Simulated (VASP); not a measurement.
# CmAs (Fm-3m) in VASP: further runs, part 7 of 7

VASP 6.6.1. Earlier steps stand in the parts before.

## 82. Equation of state, PBE, collinear spin, 24.91 Å³/atom (24.91 Å³/atom)

INCAR reads:

```
PREC     = Accurate       # precision mode
ENCUT    = 900            # plane-wave cutoff, eV
EDIFF    = 1E-6           # SCF threshold, eV
ISMEAR   = 0              # smearing method
SIGMA    = 0.05           # smearing width, eV
LREAL    = False          # projectors in reciprocal space
LASPH    = True           # aspherical terms in the spheres
NELM     = 100            # most SCF steps
ALGO     = Normal         # electronic algorithm
ISIF     = 2              # what is computed and relaxed
LWAVE    = False          # write WAVECAR
LCHARG   = False          # write CHGCAR
ISPIN    = 2              # spin polarisation
MAGMOM   = 7 0            # initial moments
LORBIT   = 11             # projections on sites
LMAXMIX  = 6              # l up to which the mixer works
GGA      = PE             # functional
ADDGRID  = False
```

KPOINTS reads:

```
Automatic mesh
0
Gamma
  5 5 5
```

POSCAR reads:

```
CmAs
1.0
    0.0000000000      2.9206949319      2.9206949319
    2.9206949319      0.0000000000      2.9206949319
    2.9206949319      2.9206949319      0.0000000000
Cm As
1 1
Direct
    0.5000000000      0.5000000000      0.5000000000
    0.0000000000      0.0000000000      0.0000000000
```

On the command line:

```console
cat potpaw_PBE.64/Cm/POTCAR potpaw_PBE.64/As/POTCAR > POTCAR
mpirun -np 1 vasp_std > vasp.out
```

Wall time 1.8 min (1 thread of AMD EPYC 7R13 (Zen 3), shared host); peak memory 0.31 GiB.

These settings weren't tested for convergence.

Results:

```
Free energy                                           : -25.0287 eV
Pressure                                              : 2.7 GPa
Net moment                                            : 6.90 μB per cell
Site moments                                          : Cm +6.71; As -0.10 μB
Valence electrons inside the program's atomic spheres : Cm 16.17; As 2.88
```

Caveat: the k points lie up to 0.37 Å⁻¹ apart; the magnetic or orbital state may not be the lowest; spin-orbit coupling is left out, which moves the levels of the heavy elements.

## 83. Equation of state, PBE, collinear spin, 26.46 Å³/atom (26.46 Å³/atom)

INCAR is that of step 82.

KPOINTS is that of step 82.

POSCAR reads:

```
CmAs
1.0
    0.0000000000      2.9797147713      2.9797147713
    2.9797147713      0.0000000000      2.9797147713
    2.9797147713      2.9797147713      0.0000000000
Cm As
1 1
Direct
    0.5000000000      0.5000000000      0.5000000000
    0.0000000000      0.0000000000      0.0000000000
```

On the command line:

```console
cat potpaw_PBE.64/Cm/POTCAR potpaw_PBE.64/As/POTCAR > POTCAR
mpirun -np 1 vasp_std > vasp.out
```

Wall time 3.4 min (1 thread of AMD EPYC 7R13 (Zen 3), shared host); peak memory 0.34 GiB.

No test shows these settings to be converged.

What came out:

* Free energy: -25.0421 eV
* Pressure: -0.9 GPa
* Band gap on the k mesh: zero (filled and empty bands overlap)
* Net moment: 7.00 μB per cell
* Site moments: Cm +6.74; As -0.08 μB
* Valence electrons inside the program's atomic spheres: Cm 16.10; As 2.85

Caveat: the k points lie up to 0.37 Å⁻¹ apart, too coarse for converged energies and pressures of a metal; the magnetic or orbital state may not be the lowest; spin-orbit coupling is left out, which moves the levels of the heavy elements.

## 84. Equation of state, PBE, collinear spin, 24.91 Å³/atom (24.91 Å³/atom)

INCAR, as its differences from that of step 83:

```diff
@@ -1,3 +1,3 @@
 PREC     = Accurate       # precision mode
-ENCUT    = 900            # plane-wave cutoff, eV
+ENCUT    = 460            # plane-wave cutoff, eV
 EDIFF    = 1E-6           # SCF threshold, eV
```

KPOINTS reads:

```
Automatic mesh
0
Gamma
  7 7 7
```

POSCAR reads:

```
CmAs
1.0
    0.0000000000      2.9206949319      2.9206949319
    2.9206949319      0.0000000000      2.9206949319
    2.9206949319      2.9206949319      0.0000000000
Cm As
1 1
Direct
    0.5000000000      0.5000000000      0.5000000000
    0.0000000000      0.0000000000      0.0000000000
```

Potentials or basis: VASP PAW PBE potentials, release 64 (Cm, As).

On the command line:

```console
cat potpaw_PBE.64/Cm/POTCAR potpaw_PBE.64/As/POTCAR > POTCAR
mpirun -np 1 vasp_std > vasp.out
```

Wall time 71 s (1 thread of AMD EPYC 7R13 (Zen 3), shared host); peak memory 0.19 GiB.

No test shows these settings to be converged.

What came out:

| Quantity | Value |
| --- | --- |
| Free energy | -25.0446 eV |
| Pressure | 2.9 GPa |
| Band gap on the k mesh | zero (filled and empty bands overlap) |
| Net moment | 6.96 μB per cell |
| Site moments | Cm +6.73; As -0.09 μB |
| Valence electrons inside the program's atomic spheres | Cm 16.18; As 2.88 |

Caveat: the magnetic or orbital state may not be the lowest; spin-orbit coupling is left out, which moves the levels of the heavy elements.

## 85. Equation of state, PBE, collinear spin, 26.46 Å³/atom (26.46 Å³/atom)

INCAR is that of step 84.

KPOINTS is that of step 84.

POSCAR reads:

```
CmAs
1.0
    0.0000000000      2.9797147713      2.9797147713
    2.9797147713      0.0000000000      2.9797147713
    2.9797147713      2.9797147713      0.0000000000
Cm As
1 1
Direct
    0.5000000000      0.5000000000      0.5000000000
    0.0000000000      0.0000000000      0.0000000000
```

On the command line:

```console
cat potpaw_PBE.64/Cm/POTCAR potpaw_PBE.64/As/POTCAR > POTCAR
mpirun -np 1 vasp_std > vasp.out
```

Run time: 98 s. Hardware: 1 thread of AMD EPYC 7R13 (Zen 3), shared host; peak memory 0.19 GiB.

These settings weren't tested for convergence.

What came out:

* Free energy: -25.0585 eV
* Pressure: -1.4 GPa
* Band gap on the k mesh: zero (filled and empty bands overlap)
* Net moment: 6.98 μB per cell
* Site moments: Cm +6.74; As -0.09 μB
* Valence electrons inside the program's atomic spheres: Cm 16.11; As 2.85

Caveat: the magnetic or orbital state may not be the lowest; spin-orbit coupling is left out, which moves the levels of the heavy elements.

## 86. Equation of state, PBE, collinear spin, 24.91 Å³/atom (24.91 Å³/atom)

INCAR, as its differences from that of step 85:

```diff
@@ -3,3 +3,3 @@
 EDIFF    = 1E-6           # SCF threshold, eV
-ISMEAR   = 0              # smearing method
+ISMEAR   = -5             # smearing method
 SIGMA    = 0.05           # smearing width, eV
```

KPOINTS is that of step 85.

POSCAR reads:

```
CmAs
1.0
    0.0000000000      2.9206949319      2.9206949319
    2.9206949319      0.0000000000      2.9206949319
    2.9206949319      2.9206949319      0.0000000000
Cm As
1 1
Direct
    0.5000000000      0.5000000000      0.5000000000
    0.0000000000      0.0000000000      0.0000000000
```

On the command line:

```console
cat potpaw_PBE.64/Cm/POTCAR potpaw_PBE.64/As/POTCAR > POTCAR
mpirun -np 1 vasp_std > vasp.out
```

It took 77 s on 1 thread of AMD EPYC 7R13 (Zen 3), shared host; peak memory 0.19 GiB.

These settings weren't tested for convergence.

Results:

| Quantity | Value |
| --- | --- |
| Free energy | -25.0407 eV |
| Pressure | 2.9 GPa |
| Band gap on the k mesh | zero (filled and empty bands overlap) |
| Net moment | 6.97 μB per cell |
| Site moments | Cm +6.74; As -0.09 μB |
| Valence electrons inside the program's atomic spheres | Cm 16.18; As 2.88 |

Caveat: the magnetic or orbital state may not be the lowest; spin-orbit coupling is left out, which moves the levels of the heavy elements; tetrahedron occupations give inexact forces and stress in metals.

## 87. Equation of state, PBE, collinear spin, 26.46 Å³/atom (26.46 Å³/atom)

INCAR is that of step 86.

KPOINTS is that of step 86.

POSCAR reads:

```
CmAs
1.0
    0.0000000000      2.9797147713      2.9797147713
    2.9797147713      0.0000000000      2.9797147713
    2.9797147713      2.9797147713      0.0000000000
Cm As
1 1
Direct
    0.5000000000      0.5000000000      0.5000000000
    0.0000000000      0.0000000000      0.0000000000
```

Potentials or basis: VASP PAW PBE potentials, release 64 (Cm, As).

On the command line:

```console
cat potpaw_PBE.64/Cm/POTCAR potpaw_PBE.64/As/POTCAR > POTCAR
mpirun -np 1 vasp_std > vasp.out
```

It took 1.7 min on 1 thread of AMD EPYC 7R13 (Zen 3), shared host; peak memory 0.19 GiB.

These settings weren't tested for convergence.

Results:

```
Free energy                                           : -25.0561 eV
Pressure                                              : -1.4 GPa
Band gap on the k mesh                                : zero (filled and empty bands overlap)
Net moment                                            : 6.99 μB per cell
Site moments                                          : Cm +6.75; As -0.09 μB
Valence electrons inside the program's atomic spheres : Cm 16.11; As 2.85
```

Caveat: the magnetic or orbital state may not be the lowest; spin-orbit coupling is left out, which moves the levels of the heavy elements; tetrahedron occupations give inexact forces and stress in metals.

## 88. Equation of state, PBE, collinear spin, 24.91 Å³/atom (24.91 Å³/atom)

INCAR, as its differences from that of step 87:

```diff
@@ -1,5 +1,5 @@
 PREC     = Accurate       # precision mode
-ENCUT    = 460            # plane-wave cutoff, eV
+ENCUT    = 520            # plane-wave cutoff, eV
 EDIFF    = 1E-6           # SCF threshold, eV
-ISMEAR   = -5             # smearing method
+ISMEAR   = 0              # smearing method
 SIGMA    = 0.05           # smearing width, eV
```

KPOINTS is that of step 87.

POSCAR reads:

```
CmAs
1.0
    0.0000000000      2.9206949319      2.9206949319
    2.9206949319      0.0000000000      2.9206949319
    2.9206949319      2.9206949319      0.0000000000
Cm As
1 1
Direct
    0.5000000000      0.5000000000      0.5000000000
    0.0000000000      0.0000000000      0.0000000000
```

On the command line:

```console
cat potpaw_PBE.64/Cm/POTCAR potpaw_PBE.64/As/POTCAR > POTCAR
mpirun -np 1 vasp_std > vasp.out
```

Wall time 87 s (1 thread of AMD EPYC 7R13 (Zen 3), shared host); peak memory 0.21 GiB.

No test shows these settings to be converged.

What came out:

```yaml
Free_energy: -25.0462 eV
Pressure: 3.0 GPa
Band_gap_on_the_k_mesh: zero (filled and empty bands overlap)
Net_moment: 6.96 μB per cell
Site_moments: Cm +6.73; As -0.09 μB
Valence_electrons_inside_the_program's_atomic_spheres: Cm 16.18; As 2.88
```

Caveat: the magnetic or orbital state may not be the lowest; spin-orbit coupling is left out, which moves the levels of the heavy elements.

## 89. Equation of state, PBE, collinear spin, 26.46 Å³/atom (26.46 Å³/atom)

INCAR is that of step 88.

KPOINTS is that of step 88.

POSCAR reads:

```
CmAs
1.0
    0.0000000000      2.9797147713      2.9797147713
    2.9797147713      0.0000000000      2.9797147713
    2.9797147713      2.9797147713      0.0000000000
Cm As
1 1
Direct
    0.5000000000      0.5000000000      0.5000000000
    0.0000000000      0.0000000000      0.0000000000
```

On the command line:

```console
cat potpaw_PBE.64/Cm/POTCAR potpaw_PBE.64/As/POTCAR > POTCAR
mpirun -np 1 vasp_std > vasp.out
```

Run time: 1.9 min. Hardware: 1 thread of AMD EPYC 7R13 (Zen 3), shared host; peak memory 0.21 GiB.

No test shows these settings to be converged.

What came out:

```
Free energy                                           : -25.0601 eV
Pressure                                              : -1.5 GPa
Band gap on the k mesh                                : zero (filled and empty bands overlap)
Net moment                                            : 6.98 μB per cell
Site moments                                          : Cm +6.74; As -0.09 μB
Valence electrons inside the program's atomic spheres : Cm 16.10; As 2.85
```

Caveat: the magnetic or orbital state may not be the lowest; spin-orbit coupling is left out, which moves the levels of the heavy elements.
